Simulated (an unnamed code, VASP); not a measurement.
# BaTiO3: VASP beside the unnamed code

```
Ba Ti O
1.0
    -3.99980    0.00000    0.00000
     0.00000    0.00000   -4.01800
     0.00000   -7.99960    0.00000
Ba Ti O
2 2 6
Direct
  0.00144 0.02304 0.50759
  0.99856 0.97696 0.99241
  0.48033 0.56319 0.23580
  0.51967 0.47281 0.76420
  0.49380 0.96597 0.25815
  0.50620 0.00203 0.74185
  0.50761 0.49933 0.50744
  0.49239 0.47067 0.99256
  0.01522 0.48841 0.27113
  0.98478 0.48159 0.72887
```

Alike in both runs: functional PBEsol; k mesh 7 × 7 × 4; occupations fermi-dirac, width 0.05 eV; no spin polarisation; Hubbard terms Ti d U = 5.0 eV.

```csv
,VASP,unnamed code
version,VASP 6.6.1,unnamed code
potentials or method,"VASP PAW PBE potentials, release 64 (Ba_sv, Ti_sv, O)",unnamed-code PAW
plane-wave cutoff (eV),520,420
valence electrons in the cell,80,80
task,single point,band structure
```

The unnamed code gave:

- gap on the k mesh at the Fermi level (eV): 1.89
- least direct gap on the mesh (eV): 2.06
- pressure (GPa): 5.8
- traceless stress, the component that is largest in VASP (GPa): 6.42
- rms of the force components (eV/Å): 2.044

Q: What did VASP give for the same quantities?

A: gap on the k mesh at the Fermi level (eV): 1.85; least direct gap on the mesh (eV): 2.02; pressure (GPa): 10.6; traceless stress, the component that is largest in VASP (GPa): 7.67; rms of the force components (eV/Å): 2.389.

VASP's potentials were made for PBE, not for PBEsol. The programs project onto different local orbitals, so the same U acts differently, and such runs can settle in different states. Atom by atom the forces differ by 0.454 eV/Å (rms over components).

Neither program's run includes spin-orbit coupling. Noted on the unnamed code's run: the k mesh misses the band edges, so the gap on the mesh is wider than the one along the path.

Cost of the runs:

- unnamed code: 61 s of wall time on 4 threads of an Arm Neoverse V2, started by `dft run input.yaml --threads 4 --pin off --max-ram 11264MiB --backend cpu --events-out ev --progress --plain --runs-dir out`.

Each time is that of a single run on a host shared with other jobs, which can slow it. A run may also have computed things that aren't shown. The unnamed code was a development build.
